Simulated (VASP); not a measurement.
Write the native input for VASP 6.6.1 that does the following.

* Task: single point
* Functional: PBE
* Potentials or basis: VASP PAW PBE potentials, release 64 (Hg)
* Cutoff: 500 eV
* k mesh: 6 × 6 × 4
* Occupations: gaussian, width 0.1 eV
* Spin: no spin polarisation
* Dipole correction: no
* Further INCAR settings: ALGO = Normal; EDIFF = 1e-06; NBANDS = 25

The structure of Hg lies in POSCAR:

```
Hg
1.0
    4.5400020208      0.0000000000      0.0000000000
   -2.2700010104      3.9317570832      0.0000000000
    0.0000000000      0.0000000000      3.8700000000
Hg
3
Direct
    0.3333333333      0.6666666667      0.5000000000
    0.0000000000      0.0000000000      0.0000000000
    0.6666666667      0.3333333333      0.5000000000
```

The input as run:

INCAR

```
PREC = Accurate
ENCUT = 500
EDIFF = 1E-6
ISMEAR = 0
SIGMA = 0.1
LREAL = False
LASPH = True
NELM = 120
ALGO = Normal
ISIF = 2
LWAVE = False
LCHARG = False
GGA = PE
NBANDS = 25
GGA_COMPAT = False
```

KPOINTS

```
regular mesh
0
Gamma
  6 6 4
```

Potentials or basis: VASP PAW PBE potentials, release 64 (Hg).

The run is started by

```bash
$ cat potpaw_PBE.64/Hg/POTCAR > POTCAR
$ mpirun -np 1 vasp_std > vasp.out
```

It gave:

```yaml
Pressure: 13.6 GPa
Band_gap_on_the_k_mesh: zero (bands 18 and 19 overlap by 6.13 eV)
```

Caveat: the k points lie up to 0.41 Å⁻¹ apart, too coarse for converged energies and pressures of a metal; spin-orbit coupling is left out, which moves the levels of the heavy elements.

Wall time 25 s on 1 thread of Intel(R) Xeon(R) Platinum 8259CL CPU @ 2.50GHz (Skylake/Cascade Lake) (shared host), peak memory 0.18 GiB.
